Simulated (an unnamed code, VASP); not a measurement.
Ni3Pt: VASP beside the unnamed code

```
Ni Pt
1.0
     3.62457    0.00000    0.00000
     0.00000    3.62457    0.00000
     0.00000    0.00000    3.62457
Ni Pt
3 1
Direct
  0.50000 0.00000 0.50000
  0.00000 0.50000 0.50000
  0.50000 0.50000 0.00000
  0.00000 0.00000 0.00000
```

Alike in both runs: task single point; functional LDA; k mesh 9 × 9 × 9; occupations fermi-dirac, width 0.05 eV; collinear spin.

```csv
,VASP,unnamed code
version,VASP 6.6.1,unnamed code
potentials or method,"VASP PAW LDA potentials, release 64 (Ni, Pt), cutoff 600 eV","all-electron PAW with datasets made for the crystal, scalar-relativistic"
```

VASP gave:

* pressure (GPa): -11.6
* net moment per atom (μB): 0.54
* size of the moment on the site where the two differ most (μB): 0.62

Question: Which values does the unnamed code return?

Answer: Pressure (GPa): -11.7; net moment per atom (μB): 0.56; size of the moment on the site where the two differ most (μB): 0.67.

LDA's correlation is that of Perdew and Zunger in VASP and of Perdew and Wang (1992) in the unnamed code. Site moments also hang on the region over which each program counts them. The unnamed code ran all-electron here, and VASP with PAW potentials.

Spin-orbit coupling is off throughout.

Time and hardware:

- unnamed code: 23 s of wall time on 2 threads of an Intel Xeon Platinum 8581C (Emerald Rapids), started by `dft run input.yaml --threads 2 --pin off --max-ram 6144MiB --backend cpu --events-out ev --progress --plain --runs-dir out`.

Each time is that of a single run on a host shared with other jobs, which can slow it. A time includes anything else that the run computed. The unnamed code was a development build. These times show the scale of the cost.
